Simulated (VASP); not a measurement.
Write the native input for VASP 6.6.1 that does the following.

| Item | Value |
| --- | --- |
| Task | relaxation of shape and atoms at fixed volume |
| Functional | PBEsol |
| Potentials or basis | VASP PAW PBE potentials, release 64 (Pa, Ru_pv, Ge_d) |
| Cutoff | 600 eV |
| k mesh | 8 × 8 × 10 |
| Occupations | gaussian, width 0.05 eV |
| Spin | collinear spin |
| Starting moments | [0.05, 0.0, 0.0] μB |
| Dipole correction | no |
| Further INCAR settings | ALGO = Normal; EDIFF = 1e-07; IBRION = 2; EDIFFG = -0.01; NSW = 60; ISIF = 4 |

The structure of PaGeRu lies in POSCAR:

```
PaGeRu
1.0
    4.4090248821      0.0000000000      0.0000000000
   -2.2045124410      3.8183275538      0.0000000000
    0.0000000000      0.0000000000      3.2431975744
Pa Ru Ge
1 1 1
Direct
    0.0000000000      0.0000000000      0.0000000000
    0.6666666667      0.3333333333      0.5000000000
    0.3333333333      0.6666666667      0.5000000000
```

The input as run:

INCAR

```
PREC     = Accurate       # precision mode
ENCUT    = 600            # plane-wave cutoff, eV
EDIFF    = 1E-7           # SCF threshold, eV
ISMEAR   = 0              # smearing method
SIGMA    = 0.05           # smearing width, eV
LREAL    = False          # projectors in reciprocal space
LASPH    = True           # aspherical terms in the spheres
NELM     = 150            # most SCF steps
ALGO     = Normal         # electronic algorithm
ISIF     = 4              # what is computed and relaxed
LWAVE    = False          # write WAVECAR
LCHARG   = False          # write CHGCAR
ISPIN    = 2              # spin polarisation
MAGMOM   = 0.05 0 0       # initial moments
LORBIT   = 11             # projections on sites
LMAXMIX  = 6              # l up to which the mixer works
GGA      = PS             # functional
IBRION   = 2              # ionic algorithm
NSW      = 60             # ionic steps
EDIFFG   = -0.01          # ionic threshold
```

KPOINTS

```
Automatic mesh
0
Gamma
  8 8 10
```

Potentials or basis: VASP PAW PBE potentials, release 64 (Pa, Ru_pv, Ge_d).

Command:

```sh
$ cat potpaw_PBE.64/Pa/POTCAR potpaw_PBE.64/Ru_pv/POTCAR potpaw_PBE.64/Ge_d/POTCAR > POTCAR
$ mpirun -np 1 vasp_std > vasp.out
```

It gave:

| Quantity | Value |
| --- | --- |
| Energy gained by relaxing | 0.6 meV/atom |
| Ionic steps | 3 |
| Pressure after relaxing | 0.6 GPa |
| Net moment | 0.00 μB per cell |
| Valence electrons inside the program's atomic spheres | Pa 10.85; Ru 12.74; Ge 12.53 |

Caveat: the PAW data sets were made with another functional, which shifts forces and pressure a little.

Wall time 14 min on 1 thread of AMD EPYC 7R43 64-Core Processor (Zen 3), on a shared host, peak memory 0.33 GiB.
